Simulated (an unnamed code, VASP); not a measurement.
# Hg3Pt: VASP beside the unnamed code

```
CELL_PARAMETERS angstrom
-2.03165 2.03165 4.40762
2.03165 -2.03165 4.40762
2.03165 2.03165 -4.40762
ATOMIC_POSITIONS crystal
Hg 0.75000 0.25000 0.50000
Hg 0.25000 0.75000 0.50000
Hg 0.50000 0.50000 0.00000
Pt 0.00000 0.00000 0.00000
```

Alike in both runs: task single point; functional PBE; k mesh 14 × 14 × 14; occupations gaussian, width 0.1 eV; no spin polarisation.

|  | VASP | unnamed code |
| --- | --- | --- |
| version | VASP 6.6.1 | unnamed code |
| potentials or method | VASP PAW PBE potentials, release 64 (Hg, Pt) | scalar-relativistic, plane waves, PAW |
| plane-wave cutoff (eV) | 520 | 420 |
| valence electrons in the cell | 46 | 78 |

The unnamed code gave:

```
gap on the k mesh at the Fermi level (eV)                     : none
pressure (GPa)                                                : 13.1
traceless stress, the component that is largest in VASP (GPa) : -0.42
```

Problem. What did VASP give for the same quantities?

Solution. gap on the k mesh at the Fermi level (eV): none; pressure (GPa): 14.2; traceless stress, the component that is largest in VASP (GPa): -0.51.

A gap of «none» marks a metal or a gap that the smearing closes. VASP's potentials hold 46 valence electrons a cell and the unnamed code's 78, so a difference there can come from the potentials and not from the codes.

Spin-orbit coupling is off throughout.

Run times:

- unnamed code: 56 s of wall time on 1 thread (processor not recorded), started by `dft run input.yaml --threads 1 --pin off --max-ram 1331MiB --backend cpu --events-out ev --progress --plain --runs-dir out`.

Each time is that of a single run on a host shared with other jobs, which can slow it. A time includes anything else that the run computed. The unnamed code was a development build.
